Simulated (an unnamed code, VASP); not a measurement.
One calculation of ZnSe, two programs

File POSCAR:

```
ZnSe
1.0
    0.0000000000      2.8324206844      2.7757722707
    2.8324206844      0.0000000000      2.7757722707
    2.8324206844      2.8324206844      0.0000000000
Zn Se
1 1
Direct
    0.0000000000      0.0000000000      0.0000000000
    0.2500000000      0.2500000000      0.2500000000
```

File INCAR.step1:

```
SYSTEM = ZnSe
  ALGO = Normal
  EDIFF = 1E-4
  ENCUT = 520
  GGA = PE
  GGA_COMPAT = .False.
  ISMEAR = 0
  LASPH = .True.
  LCHARG = .False.
  LREAL = .False.
  LSORBIT = .True.
  LWAVE = .True.
  MAGMOM = 0 0 0 0 0 0
  NBANDS = 30
  NELM = 150
  PREC = Accurate
  SIGMA = 0.01
```

File INCAR.step2:

```
SYSTEM = ZnSe
  ALGO = Normal
  EDIFF = 1E-6
  ENCUT = 520
  GGA_COMPAT = .False.
  ISIF = 2
  ISMEAR = 0
  ISTART = 1
  LASPH = .True.
  LCHARG = .False.
  LMIXTAU = .True.
  LORBIT = 11
  LORBMOM = .True.
  LREAL = .False.
  LSORBIT = .True.
  LWAVE = .False.
  MAGMOM = 0 0 0 0 0 0
  METAGGA = R2SCAN
  NBANDS = 30
  NELM = 150
  PREC = Accurate
  SIGMA = 0.01
```

File KPOINTS:

```
k-points
0
Gamma
  8 8 8
  0 0 0
```

Input for the unnamed code:

```yaml
crystal:
  lattice:
    - [0.0, 2.8324206844, 2.7757722707]
    - [2.8324206844, 0.0, 2.7757722707]
    - [2.8324206844, 2.8324206844, 0.0]
  atoms:
    - { symbol: Zn, position: [0.0, 0.0, 0.0] }
    - { symbol: Se, position: [0.25, 0.25, 0.25] }
kpoints:
  mp_grid: { grid: [8, 8, 8] }
  band_path:
    path:
      - [0.0, 0.0, 0.0]
      - [-0.5, -0.5, 0.0]
      - [-0.375, -0.375, 0.25]
      - [-0.375, 0.0, 0.375]
      - [0.0, 0.0, 0.5]
      - [-0.5, -0.25, 0.25]
    npoints: 1
hamiltonian:
  xc: r2scan
scf:
  occupations: { method: fixed }
  n_extra_bands: 8
magnetization:
  noncollinear: true
  spin_orbit: true
output:
  forces: true
  stress: true
  eigenvalues: true
```

Change from the starting cell: uniaxial_z strain -2.0%.

Alike in both runs: task single point; functional r2SCAN; k mesh 8 × 8 × 8; non-collinear spin, spin-orbit coupling.

|  | VASP | unnamed code |
| --- | --- | --- |
| version | VASP 6.6.1 | unnamed code |
| potentials or method | VASP PAW PBE potentials, release 64 (Zn, Se) | plane waves, PAW |
| plane-wave cutoff (eV) | 520 | 500 |
| occupations | gaussian, width 0.01 eV | fixed |
| valence electrons in the cell | 18 | 28 |

|  | VASP | unnamed code | unnamed code less VASP |
| --- | --- | --- | --- |
| pressure (GPa) | 1.5 | 1.4 | -0.16 |
| traceless stress, the component that is largest in VASP (GPa) | 0.50 | 0.47 | -0.023 |

VASP's potentials were made for PBE, not for r2SCAN. VASP's potentials hold 18 valence electrons a cell and the unnamed code's 28, so a difference there can come from the potentials and not from the codes.

Run times:

- unnamed code: 13 s of wall time on 1 NVIDIA H100 GPU, with 2 threads of an AMD EPYC 7R13 (Zen 3).

Each run was timed once on a shared host, so it is rough. A time includes anything else that the run computed. The unnamed code was a development build.
